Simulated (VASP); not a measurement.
# Cs in VASP: single point with PBE

Aim: the single point of Cs with PBE.

Program: VASP 6.6.1. These are calculated values, not measurements. Logs are shortened: lines on timing, memory, paths and dates and some standing lists are left out, and cuts for length are marked.

**1. The cell of the first run**

The cell holds a sublattice, 2 atoms: a = 8.054 Å, b = 8.054 Å, c = 8.054 Å, α = 60.00°, β = 60.00°, γ = 60.00°.

**2. Single point, PBE**

INCAR

```
PREC     = Accurate       # precision mode
ENCUT    = 400            # plane-wave cutoff, eV
EDIFF    = 1E-6           # SCF threshold, eV
ISMEAR   = 0              # smearing method
SIGMA    = 0.1            # smearing width, eV
LREAL    = F              # projectors in reciprocal space
LASPH    = T              # aspherical terms in the spheres
NELM     = 120            # most SCF steps
ALGO     = Normal         # electronic algorithm
ISIF     = 2              # what is computed and relaxed
LWAVE    = F              # write WAVECAR
LCHARG   = T              # write CHGCAR
GGA      = PE             # functional
LELF     = T              # ELF
LVHAR    = T            
NBANDS   = 16             # bands
GGA_COMPAT= F
```

KPOINTS

```
regular mesh
0
Gamma
  4 4 4
```

POSCAR

```
Cs
1.0
    0.0000000000      5.6947920000      5.6947920000
    5.6947920000      0.0000000000      5.6947920000
    5.6947920000      5.6947920000      0.0000000000
Cs
2
Direct
    0.7500000000      0.7500000000      0.7500000000
    0.2500000000      0.2500000000      0.2500000000
```

Potentials or basis: VASP PAW PBE potentials, release 64 (Cs_sv).

Started as:

```
$ cat potpaw_PBE.64/Cs_sv/POTCAR > POTCAR
$ mpirun -np 1 vasp_std > vasp.out
```

OUTCAR:

```text
PREC = Accurate
   ENCUT = 400
   EDIFF = 1E-6
   ISMEAR = 0
   LREAL = F
   LASPH = T
   NELM = 120
   ISIF = 2
   GGA = PE

 ion  position               nearest neighbor table
   1  0.750  0.750  0.750-
   2  0.250  0.250  0.250-

  LATTYP: Found a face centered cubic cell.
 ALAT       =    11.3895840000

  Lattice vectors:

 A1 = (   0.0000000000,   5.6947920000,   5.6947920000)
 A2 = (   5.6947920000,   0.0000000000,   5.6947920000)
 A3 = (   5.6947920000,   5.6947920000,   0.0000000000)

Analysis of symmetry for initial positions (statically):
=====================================================================
 Subroutine PRICEL returns following result:

  LATTYP: Found a simple cubic cell.
 ALAT       =     5.6947920000

  Lattice vectors:

 A1 = (  -5.6947920000,   0.0000000000,   0.0000000000)
 A2 = (   0.0000000000,   0.0000000000,   5.6947920000)
 A3 = (   0.0000000000,   5.6947920000,   0.0000000000)

   2 primitive cells build up your supercell.

 Routine SETGRP: Setting up the symmetry group for a
 face centered cubic supercell.

 Subroutine GETGRP returns: Found 48 space group operations
 (whereof 48 operations were pure point group operations)
 out of a pool of 48 trial point group operations.

The static configuration has the point symmetry O_h .

Analysis of symmetry for dynamics (positions and initial velocities):
=====================================================================
 Subroutine PRICEL returns following result:

  LATTYP: Found a simple cubic cell.
 ALAT       =     5.6947920000

  Lattice vectors:

 A1 = (  -5.6947920000,   0.0000000000,   0.0000000000)
 A2 = (   0.0000000000,   0.0000000000,   5.6947920000)
 A3 = (   0.0000000000,   5.6947920000,   0.0000000000)

   2 primitive cells build up your supercell.

 Routine SETGRP: Setting up the symmetry group for a
 face centered cubic supercell.

 Subroutine GETGRP returns: Found 48 space group operations
 (whereof 48 operations were pure point group operations)
 out of a pool of 48 trial point group operations.

The dynamic configuration has the point symmetry O_h .

[... 71 lines left out ...]
   ISTART =      0    job   : 0-new  1-cont  2-samecut
   ICHARG =      2    charge: 1-file 2-atom 10-const
   ISPIN  =      1    spin polarized calculation?
   LNONCOLLINEAR =      F non collinear calculations
   LSORBIT =      F    spin-orbit coupling
   LASPH  =      T    aspherical Exc in radial PAW
   ENCUT  =  400.0 eV  29.40 Ry    5.42 a.u.  13.13 13.13 13.13*2*pi/ulx,y,z
   NELM   =    120;   NELMIN=  2; NELMDL= -5     # of ELM steps
   EDIFF  = 0.1E-05   stopping-criterion for ELM
   LREAL  =      F    real-space projection
   EDIFFG = 0.1E-04   stopping-criterion for IOM
   NSW    =      0    number of steps for IOM
   IBRION =     -1    ionic relax: 0-MD 1-quasi-New 2-CG
   NFREE  =      0    steps in history (QN), initial steepest desc. (CG)
   ISIF   =      2    stress and relaxation
   ISYM   =      2    0-nonsym 1-usesym 2-fastsym
   POTIM  = 0.5000    time-step for ionic-motion
   TEBEG  =    0.0;   TEEND  =   0.0 temperature during run
   PSTRESS=    0.0 pullay stress
   NELECT =      18.0000    total number of electrons
   NUPDOWN=      -1.0000    fix difference up-down
   EMIN   =  10.00;   EMAX   =-10.00  energy-range for DOS
   EFERMI =   0.00;   METHOD = LEGACY
   ISMEAR =     0;   SIGMA  =   0.10  broadening in eV -4-tet -1-fermi 0-gaus
   EFERMI_NEDOS =   21; number of points for ismear=-14 and -15
   IALGO  =     38    algorithm
   IMIX   =      4    mixing-type and parameters
     AMIX     =   0.40;   BMIX     =  1.00
     AMIX_MAG =   1.60;   BMIX_MAG =  1.00
  volume/ion in A,a.u.               =     184.69      1246.32
  Fermi-wavevector in a.u.,A,eV,Ry     =   0.597968  1.129995  4.864974  0.357565
  Thomas-Fermi vector in A             =   1.648894
   LORBIT       =      0    0 simple, 1 ext, 2 COOP (PROOUT), +10 PAW based schemes
   GGA     = PE    functional components
   LHFCALC =     F    Hartree Fock is set to
   AEXX    =    0.0000 exact exchange contribution
   IVDW    =     0    specifies the selected vdW correction
   LEPSILON=     F    determine dielectric tensor
   LRPA    =     F    only Hartree local field effects (RPA)
 non-spin polarized calculation
 Gauss-broadening in eV      SIGMA  =   0.10
  energy-cutoff  :      400.00
  volume of cell :      369.37
 maximum number of plane-waves:      6754
 NGX is ok and might be reduce to    54
   NGX = 27   NGY = 27   NGZ = 27

 number of electron      18.0000002 magnetization

 Free energy of the ion-electron system (eV)
  ---------------------------------------------------
  ext. energy  EPLUGINS =         0.00000000
  ---------------------------------------------------
  free energy    TOTEN  =        -1.41522961 eV

  energy without entropy =       -1.40760523  energy(sigma->0) =       -1.41141742

 E-fermi :  -0.3607     XC(G=0):  -4.3308

 val. band max:       -0.6711442483   @ k =   0.5000   0.5000   0.0000
 cond. band min:      -0.2852573990   @ k =  -0.2500   0.5000   0.2500
 fundamental gap:      0.3858868493
 Fermi energy:        -0.3606803322

 k-point     1 :       0.0000    0.0000    0.0000
  band No.  band energies     occupation
      1     -24.6988      2.00000
      2     -24.6957      2.00000
      3     -11.5028      2.00000
      4     -11.5028      2.00000
      5     -11.5028      2.00000
      6     -11.4683      2.00000
[... 129 lines left out ...]
      3     -11.5096      2.00000
      4     -11.5096      2.00000
      5     -11.4861      2.00000
      6     -11.4861      2.00000
[... 8 lines left out ...]
     15       1.4565      0.00000
     16       1.4565      0.00000

------------------------ aborting loop because EDIFF is reached ----------------------------------------

  FORCE on cell =-STRESS in cart. coord.  units (eV):
  Direction    XX          YY          ZZ          XY          YZ          ZX
  --------------------------------------------------------------------------------------
  -------------------------------------------------------------------------------------
  Total       -0.6832273     -0.6832273     -0.6832273     -0.0000000      0.0000000     -0.0000000
  in kB       -2.9635496     -2.9635496     -2.9635496     -0.0000000      0.0000000     -0.0000000
  external PRESSURE =      -2.9635496 kB  Pullay stress =       0.0000000 kB

 VOLUME and BASIS-vectors are now :
 -----------------------------------------------------------------------------
  energy-cutoff  :      400.00
  volume of cell :      369.37
      direct lattice vectors                 reciprocal lattice vectors
     0.000000000  5.694792000  5.694792000    -0.087799519  0.087799519  0.087799519
     5.694792000  0.000000000  5.694792000     0.087799519 -0.087799519  0.087799519
     5.694792000  5.694792000  0.000000000     0.087799519  0.087799519 -0.087799519

 POSITION                                       TOTAL-FORCE (eV/Angst)
 -----------------------------------------------------------------------------------
      8.54219      8.54219      8.54219         0.000000      0.000000     -0.000000
      2.84740      2.84740      2.84740        -0.000000     -0.000000      0.000000
 -----------------------------------------------------------------------------------
    total drift:                                0.000000      0.000000      0.000000

  FREE ENERGIE OF THE ION-ELECTRON SYSTEM (eV)
  ---------------------------------------------------
  free  energy   TOTEN  =        -1.4152296052 eV

  energy  without entropy=       -1.4076052291  energy(sigma->0) =       -1.41141742
```

stdout:

```text
POSCAR found type information on POSCAR Cs
 POSCAR found :  1 types and       2 ions
 scaLAPACK will be used
 LDA part: xc-table for (Slater+PW92), standard interpolation
 POSCAR, INCAR and KPOINTS ok, starting setup
 FFT: planning ... GRIDC
 FFT: planning ... GRID_SOFT
 FFT: planning ... GRID
 WAVECAR not read
 entering main loop
```

It took 41 s on 1 thread of AMD EPYC 7R43 (Zen 3), shared host; peak memory 0.34 GiB.

What came out:

* Free energy: -1.4152 eV
* Pressure: -0.3 GPa
* Band gap on the k mesh: zero (bands 9 and 10 overlap by 0.40 eV)

Levels at points of the mesh, in eV from the Fermi level:
| k point | band 5 | band 6 | band 7 | band 8 | band 9 | band 10 | band 11 | band 12 | band 13 | band 14 |
| --- | --- | --- | --- | --- | --- | --- | --- | --- | --- | --- |
| (0.00, 0.00, 0.00) | -11.14 | -11.11 | -11.11 | -11.11 | -1.33 | 1.11 | 1.11 | 1.11 | 1.29 | 1.29 |
| (0.50, 0.00, 0.00) | -11.13 | -11.13 | -11.13 | -11.13 | -0.33 | -0.33 | 1.41 | 1.41 | 1.41 | 1.41 |
| (0.50, 0.50, 0.00) | -11.15 | -11.10 | -11.10 | -11.10 | -0.31 | 0.25 | 0.57 | 0.77 | 1.34 | 1.34 |

Caveat: spin-orbit coupling is left out, which moves the levels of the heavy elements.
